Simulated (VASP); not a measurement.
A run of VASP 6.6.1:

Contents of POSCAR:

```
TaN
1.0
    3.0480018400      0.0000000000      0.0000000000
   -1.5240009200      2.6396470300      0.0000000000
    0.0000000000      0.0000000000      4.9179997800
Ta N
2 2
Direct
    0.0000000000      0.0000000000      0.0000000000
    0.0000000000      0.0000000000      0.5000000000
    0.3333333333      0.6666666667      0.2500000000
    0.6666666667      0.3333333333      0.7500000000
```

The input INCAR.step1:

```
SYSTEM = TaN
PREC = Accurate
ENCUT = 770
ISMEAR = 0
SIGMA = 0.05
LREAL = .FALSE.
LASPH = .TRUE.
NELM = 200
ISPIN = 2
MAGMOM = 0.26 -0.26 0 0
LMAXMIX = 4
LDAU = .TRUE.
LDAUTYPE = 2
LDAUL = 2 -1
LDAUU = 4 0
LDAUJ = 0 0
NBANDS = 30
GGA = PE
ALGO = Normal
EDIFF = 1E-5
LWAVE = .TRUE.
LCHARG = .FALSE.
GGA_COMPAT = .FALSE.
```

The input INCAR.step2:

```
SYSTEM = TaN
PREC = Accurate
ENCUT = 770
EDIFF = 1E-6
ISMEAR = 0
SIGMA = 0.05
LREAL = .FALSE.
LASPH = .TRUE.
NELM = 200
ALGO = Normal
ISIF = 2
LWAVE = .FALSE.
LCHARG = .TRUE.
ISPIN = 2
MAGMOM = 0.26 -0.26 0 0
LORBIT = 11
LMAXMIX = 4
LDAU = .TRUE.
LDAUTYPE = 2
LDAUL = 2 -1
LDAUU = 4 0
LDAUJ = 0 0
LDAUPRINT = 1
METAGGA = R2SCAN
LMIXTAU = .TRUE.
LELF = .TRUE.
LVHAR = .TRUE.
NBANDS = 30
ISTART = 1
GGA_COMPAT = .FALSE.
```

Contents of KPOINTS:

```
Automatic mesh
0
G
  7 7 4
  0 0 0
```

Potentials or basis: VASP PAW PBE potentials, release 64 (Ta_sv_GW, N).

The run is started by

```console
$ cat potpaw_PBE.64/Ta_sv_GW/POTCAR potpaw_PBE.64/N/POTCAR > POTCAR
$ cp INCAR.step1 INCAR
$ mpirun -np 1 vasp_std > vasp.out
$ cp INCAR.step2 INCAR
$ mpirun -np 1 vasp_std > vasp.out
```

Hardware: 1 thread of Intel(R) Xeon(R) 6975P-C (Granite Rapids) (shared host).

Question: How long does it take, and how much memory?

Answer: It took 2.8 min on 1 thread of Intel(R) Xeon(R) 6975P-C (Granite Rapids), on a shared host, peak memory 0.29 GiB. Counts: k points 24.
